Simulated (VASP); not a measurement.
# Ti8Al8H (a cell with a defect) in VASP: single point with PBE

Aim: the single point of Ti8Al8H (a cell with a defect) with PBE.

Program: VASP 6.6.1. These are calculated values, not measurements. Logs are shortened: lines on timing, memory, paths and dates and some standing lists are left out, and cuts for length are marked.

### 1 The cell of the first run

The cell holds a defect, 17 atoms: a = 6.963 Å, b = 6.963 Å, c = 6.963 Å, α = 108.29°, β = 110.06°, γ = 110.06°.

### 2 Single point, PBE (with an interstitial atom, then relaxed in part)

INCAR

```
ALGO     = Fast           # electronic algorithm
EDIFF    = 1E-7           # SCF threshold, eV
ENCUT    = 520            # plane-wave cutoff, eV
GGA      = PE             # functional
ISIF     = 2              # what is computed and relaxed
ISMEAR   = 0              # smearing method
LASPH    = T              # aspherical terms in the spheres
LCHARG   = F              # write CHGCAR
LREAL    = Auto         
LWAVE    = F              # write WAVECAR
NBANDS   = 74             # bands
NELM     = 100            # most SCF steps
PREC     = Accurate       # precision mode
SIGMA    = 0.1            # smearing width, eV
```

KPOINTS

```
Automatic mesh
0
Gamma
  4 4 4
  0.5 0.5 0.5
```

POSCAR

```
Ti8Al8H
1.0
    5.6432814777      0.0000000000      4.0782742132
    0.0000000000     -5.6432814777     -4.0782742132
    0.0000000000      5.6432814777     -4.0782742132
Ti Al H
8 8 1
Direct
    0.2524208214      0.5025460817      0.2505281125
    0.2524076459      0.2506256724      0.5024303389
    0.2510794207      0.7501116392      0.0005549387
    0.2511028808      0.0006830541      0.7500032220
    0.7486239838      0.2506155148     -0.0013620002
    0.7499540526      0.4995457992      0.7500190258
    0.7486258074     -0.0012624631      0.2505134246
    0.7499804727      0.7501226302      0.4994632862
    0.5010570467      0.7505647489      0.7504571693
    0.5005785250      0.5004191174      0.0003064930
    0.5005798090      0.0004160064      0.5002968839
    0.5001819689      0.2502335776      0.2501260552
    0.0005761198      0.4914343142      0.4913189412
    0.0005391559      0.7505749614      0.2500139889
    0.0005390937      0.2501599421      0.7504729332
    0.0006036236      0.0088471139      0.0087262303
    0.0010863066      0.7467408389      0.7465284338
```

Potentials or basis: VASP PAW PBE potentials, release 64 (Ti_sv, Al, H).

The run is started by

```sh
cat potpaw_PBE.64/Ti_sv/POTCAR potpaw_PBE.64/Al/POTCAR potpaw_PBE.64/H/POTCAR > POTCAR
mpirun -np 1 vasp_std > vasp.out
```

OUTCAR:

```text
EDIFF = 1E-7
   ENCUT = 520
   GGA = PE
   ISIF = 2
   ISMEAR = 0
   LASPH = T
   LREAL = Auto
   NELM = 100
   PREC = Accurate

 ion  position               nearest neighbor table
   1  0.252  0.503  0.251-   3 2.81   8 2.81  13 2.81  16 2.82  11 2.84   5 2.84   2 2.84  10 2.84
                            14 2.85   9 2.85  15 2.85  12 2.85
   2  0.252  0.251  0.502-   4 2.81   6 2.81  13 2.81  16 2.82  10 2.84   7 2.84   1 2.84  11 2.84
                            15 2.85   9 2.85  14 2.85  12 2.85
   3  0.251  0.750  0.001-   1 2.81   7 2.81   4 2.83   6 2.83  10 2.85  11 2.85  15 2.85  14 2.85
                             9 2.85  12 2.85  16 2.91  13 2.91
   4  0.251  0.001  0.750-   2 2.81   5 2.81   8 2.83   3 2.83  11 2.85  10 2.85  14 2.85  15 2.85
                             9 2.85  12 2.85  16 2.91  13 2.91
   5  0.749  0.251  0.999-   4 2.81   6 2.81  13 2.81  16 2.82  10 2.84   7 2.84   1 2.84  11 2.84
                            12 2.85  14 2.85   9 2.85  15 2.85
   6  0.750  0.500  0.750-   2 2.81   5 2.81   3 2.83   8 2.83  11 2.85  10 2.85  12 2.85   9 2.85
                            15 2.85  14 2.85  16 2.91  13 2.91
   7  0.749  0.999  0.251-   3 2.81   8 2.81  13 2.81  16 2.82  11 2.84   5 2.84   2 2.84  10 2.84
                            12 2.85  15 2.85   9 2.85  14 2.85
   8  0.750  0.750  0.499-   1 2.81   7 2.81   4 2.83   6 2.83  10 2.85  11 2.85  12 2.85   9 2.85
                            14 2.85  15 2.85  16 2.91  13 2.91
   9  0.501  0.751  0.750-  16 2.82  10 2.82  11 2.82  13 2.83   1 2.85   6 2.85   8 2.85   2 2.85
                             4 2.85   3 2.85   5 2.85   7 2.85
  10  0.501  0.500  0.000-  14 2.82   9 2.82  12 2.82  15 2.82   5 2.84   2 2.84   7 2.84   1 2.84
                             8 2.85   3 2.85   6 2.85   4 2.85
  11  0.501  0.000  0.500-  15 2.82  12 2.82   9 2.82  14 2.82   7 2.84   1 2.84   5 2.84   2 2.84
                             6 2.85   4 2.85   8 2.85   3 2.85
  12  0.500  0.250  0.250-  16 2.82  11 2.82  10 2.82  13 2.82   8 2.85   6 2.85   5 2.85   7 2.85
                             1 2.85   2 2.85   3 2.85   4 2.85
  13  0.001  0.491  0.491-  17 2.08   1 2.81   2 2.81   5 2.81   7 2.81  12 2.82  15 2.83  14 2.83
                             9 2.83   3 2.91   4 2.91   8 2.91   6 2.91
  14  0.001  0.751  0.250-  16 2.82  10 2.82  11 2.82  13 2.83   1 2.85   5 2.85   4 2.85   8 2.85
                             6 2.85   3 2.85   2 2.85   7 2.85
  15  0.001  0.250  0.750-  16 2.82  11 2.82  10 2.82  13 2.83   2 2.85   3 2.85   7 2.85   6 2.85
                             8 2.85   4 2.85   1 2.85   5 2.85
  16  0.001  0.009  0.009-   1 2.82   2 2.82   5 2.82   7 2.82   9 2.82  14 2.82  15 2.82  12 2.82
                             3 2.91   4 2.91   8 2.91   6 2.91
  17  0.001  0.747  0.747-  13 2.08

  LATTYP: Found a body centered tetragonal cell.
 ALAT       =     7.9808052021
 C/A-ratio  =     1.0220207385

  Lattice vectors:

 A1 = (   0.0000000000,   5.6432814777,   4.0782742132)
 A2 = (   0.0000000000,  -5.6432814777,   4.0782742132)
 A3 = (   5.6432814777,   0.0000000000,  -4.0782742132)

Analysis of symmetry for initial positions (statically):
=====================================================================
 Subroutine PRICEL returns:
 Original cell was already a primitive cell.

 Routine SETGRP: Setting up the symmetry group for a
 body centered tetragonal supercell.

 Subroutine GETGRP returns: Found  1 space group operations
 (whereof  1 operations were pure point group operations)
 out of a pool of 16 trial point group operations.

The static configuration has the point symmetry C_1 .

Analysis of symmetry for dynamics (positions and initial velocities):
=====================================================================
 Subroutine PRICEL returns:
 Original cell was already a primitive cell.

 Routine SETGRP: Setting up the symmetry group for a
 body centered tetragonal supercell.

 Subroutine GETGRP returns: Found  1 space group operations
 (whereof  1 operations were pure point group operations)
 out of a pool of 16 trial point group operations.

The dynamic configuration has the point symmetry C_1 .

 Subroutine INISYM returns: Found  1 space group operations
 (whereof  1 operations are pure point group operations),
 and found     1 'primitive' translations

----------------------------------------------------------------------------------------

                                     Primitive cell

  volume of cell :     259.7585

  direct lattice vectors                    reciprocal lattice vectors
     5.643281478  0.000000000  4.078274213     0.177201865  0.000000000  0.000000000
     0.000000000 -5.643281478 -4.078274213     0.088600932 -0.088600932 -0.122600878
     0.000000000  5.643281478 -4.078274213     0.088600932  0.088600932 -0.122600878
[... 57 lines left out ...]

  Length of vectors
     0.044300466  0.043825810  0.043825810

  Shift w.r.t. Gamma in fractional coordinates (k-lattice)
     0.500000000  0.500000000  0.500000000

 Subroutine IBZKPT returns following result:
 ===========================================

 Found     32 irreducible k-points:

 Following reciprocal coordinates:
            Coordinates               Weight
  0.125000  0.125000  0.125000      2.000000
 -0.125000 -0.125000  0.375000      2.000000
 -0.375000  0.125000  0.125000      2.000000
 -0.125000  0.375000 -0.125000      2.000000
  0.375000  0.125000  0.125000      2.000000
 -0.125000 -0.375000 -0.375000      2.000000
[... 16 lines left out ...]
  0.375000  0.375000  0.375000      2.000000
  0.125000 -0.125000  0.125000      2.000000
 [... further k-points ...]
   k-points           NKPTS =     32   k-points in BZ     NKDIM =     32   number of bands    NBANDS=     74
   number of dos      NEDOS =    301   number of ions     NIONS =     17
   total plane-waves  NPLWV = 157464
   dimension x,y,z NGX =    54 NGY =   54 NGZ =   54
   dimension x,y,z NGXF=   108 NGYF=  108 NGZF=  108
   ions per type =               8   8   1
   NGX,Y,Z   is equivalent  to a cutoff of  12.89, 12.89, 12.89 a.u.
   NGXF,Y,Z  is equivalent  to a cutoff of  25.79, 25.79, 25.79 a.u.
 SYSTEM =  unknown system
   PREC   = accura    normal or accurate (medium, high low for compatibility)
   ISTART =      0    job   : 0-new  1-cont  2-samecut
   ICHARG =      2    charge: 1-file 2-atom 10-const
   ISPIN  =      1    spin polarized calculation?
   LNONCOLLINEAR =      F non collinear calculations
   LSORBIT =      F    spin-orbit coupling
   LASPH  =      T    aspherical Exc in radial PAW
   ENCUT  =  520.0 eV  38.22 Ry    6.18 a.u.  12.95 12.95 12.95*2*pi/ulx,y,z
   NELM   =    100;   NELMIN=  2; NELMDL= -5     # of ELM steps
   EDIFF  = 0.1E-06   stopping-criterion for ELM
   LREAL  =      T    real-space projection
   EDIFFG = 0.1E-05   stopping-criterion for IOM
   NSW    =      0    number of steps for IOM
   IBRION =     -1    ionic relax: 0-MD 1-quasi-New 2-CG
   NFREE  =      0    steps in history (QN), initial steepest desc. (CG)
   ISIF   =      2    stress and relaxation
   ISYM   =      2    0-nonsym 1-usesym 2-fastsym
   POTIM  = 0.5000    time-step for ionic-motion
   TEBEG  =    0.0;   TEEND  =   0.0 temperature during run
   PSTRESS=    0.0 pullay stress
   NELECT =     121.0000    total number of electrons
   NUPDOWN=      -1.0000    fix difference up-down
   EMIN   =  10.00;   EMAX   =-10.00  energy-range for DOS
   EFERMI =   0.00;   METHOD = LEGACY
   ISMEAR =     0;   SIGMA  =   0.10  broadening in eV -4-tet -1-fermi 0-gaus
   EFERMI_NEDOS =   21; number of points for ismear=-14 and -15
   IALGO  =     68    algorithm
   IMIX   =      4    mixing-type and parameters
     AMIX     =   0.40;   BMIX     =  1.00
     AMIX_MAG =   1.60;   BMIX_MAG =  1.00
  volume/ion in A,a.u.               =      15.28       103.11
  Fermi-wavevector in a.u.,A,eV,Ry     =   1.269054  2.398164 21.912147  1.610497
  Thomas-Fermi vector in A             =   2.402116
   LORBIT       =      0    0 simple, 1 ext, 2 COOP (PROOUT), +10 PAW based schemes
   GGA     = PE    functional components
   LHFCALC =     F    Hartree Fock is set to
   AEXX    =    0.0000 exact exchange contribution
   IVDW    =     0    specifies the selected vdW correction
   LEPSILON=     F    determine dielectric tensor
   LRPA    =     F    only Hartree local field effects (RPA)
 non-spin polarized calculation
 RMM-DIIS sequential band-by-band and
 Gauss-broadening in eV      SIGMA  =   0.10
  energy-cutoff  :      520.00
  volume of cell :      259.76
 maximum number of plane-waves:      7015
 NGX is ok and might be reduce to    54

 number of electron     120.9999976 magnetization

 Free energy of the ion-electron system (eV)
  ---------------------------------------------------
  ext. energy  EPLUGINS =         0.00000000
  ---------------------------------------------------
  free energy    TOTEN  =      -102.67271913 eV

  energy without entropy =     -102.62327872  energy(sigma->0) =     -102.64799893

 E-fermi :   8.4338     XC(G=0): -11.0758

 val. band max:        8.4326679300   @ k =  -0.3750   0.1250   0.3750
 cond. band min:       8.4632326707   @ k =   0.1250  -0.1250   0.1250
 fundamental gap:      0.0305647407
 Fermi energy:         8.4337893434

 k-point     1 :       0.1250    0.1250    0.1250
  band No.  band energies     occupation
      1     -48.2029      2.00000
      2     -48.1755      2.00000
      3     -48.1744      2.00000
      4     -48.1477      2.00000
      5     -48.1474      2.00000
      6     -48.1188      2.00000
[... 1789 lines left out ...]
     71       9.9482      0.00000
     72       9.9820      0.00000

 [... further k-points ...]

 [bands above 72 left out]

------------------------ aborting loop because EDIFF is reached ----------------------------------------

  FORCE on cell =-STRESS in cart. coord.  units (eV):
  Direction    XX          YY          ZZ          XY          YZ          ZX
  --------------------------------------------------------------------------------------
  -------------------------------------------------------------------------------------
  Total        0.6688878      0.6791575      1.3151494      0.0040391     -0.0007705      0.0049070
  in kB        4.1256658      4.1890083      8.1117735      0.0249128     -0.0047522      0.0302660
  external PRESSURE =       5.4754825 kB  Pullay stress =       0.0000000 kB

 VOLUME and BASIS-vectors are now :
 -----------------------------------------------------------------------------
  energy-cutoff  :      520.00
  volume of cell :      259.76
      direct lattice vectors                 reciprocal lattice vectors
     5.643281478  0.000000000  4.078274213     0.177201865  0.000000000  0.000000000
     0.000000000 -5.643281478 -4.078274213     0.088600932 -0.088600932 -0.122600878
     0.000000000  5.643281478 -4.078274213     0.088600932  0.088600932 -0.122600878

 POSITION                                       TOTAL-FORCE (eV/Angst)
 -----------------------------------------------------------------------------------
      1.42448     -1.42221     -2.04180         0.005363     -0.004244     -0.003121
      1.42441      1.42100     -2.04178         0.007466      0.001180     -0.003667
      1.41691     -4.22996     -2.03745         0.018247      0.012862      0.003382
      1.41704      4.22862     -2.03744         0.017913     -0.016285      0.002111
      4.22470      4.22130     -2.04170        -0.000681     -0.002624     -0.005230
      4.23220      1.41349     -2.03755        -0.003154      0.004224      0.009269
[... 9 lines left out ...]
      0.00341     -0.00068     -0.06921        -0.005390      0.001504     -0.002037
      0.00613     -0.00120     -6.08553        -0.015220      0.003081     -0.004323
 -----------------------------------------------------------------------------------
    total drift:                                0.033572     -0.009158      0.010562

  FREE ENERGIE OF THE ION-ELECTRON SYSTEM (eV)
  ---------------------------------------------------
  free  energy   TOTEN  =      -102.6727191265 eV

  energy  without entropy=     -102.6232787249  energy(sigma->0) =     -102.64799893
```

It took 55 min on 1 thread of Intel Xeon 6975P-C (Granite Rapids), shared host; peak memory 0.64 GiB.

Results:

```
Free energy            : -102.6727 eV
Pressure               : 0.5 GPa
Largest force          : 0.024 eV/Å
Band gap on the k mesh : zero (an odd number of electrons rules out a gap without spin polarisation)
```

Forces on the atoms (eV/Å):
```
Ti   0.005 -0.004 -0.003
Ti   0.007  0.001 -0.004
Ti   0.018  0.013  0.003
Ti   0.018 -0.016  0.002
Ti  -0.001 -0.003 -0.005
Ti  -0.003  0.004  0.009
Ti   0.002  0.002 -0.006
Ti   0.000 -0.008  0.008
Al  -0.006  0.001 -0.003
Al  -0.002  0.000  0.000
Al  -0.003  0.000  0.000
Al  -0.005  0.001  0.003
Al  -0.005  0.001  0.003
Al  -0.003  0.002 -0.001
Al  -0.003  0.000  0.000
Al  -0.005  0.002 -0.002
H   -0.015  0.003 -0.004
```

Caveat: the cell differs from its parent crystal (with an interstitial atom, then relaxed in part).

The gap in the log of VASP goes by the Fermi energy; the results here count the filled bands.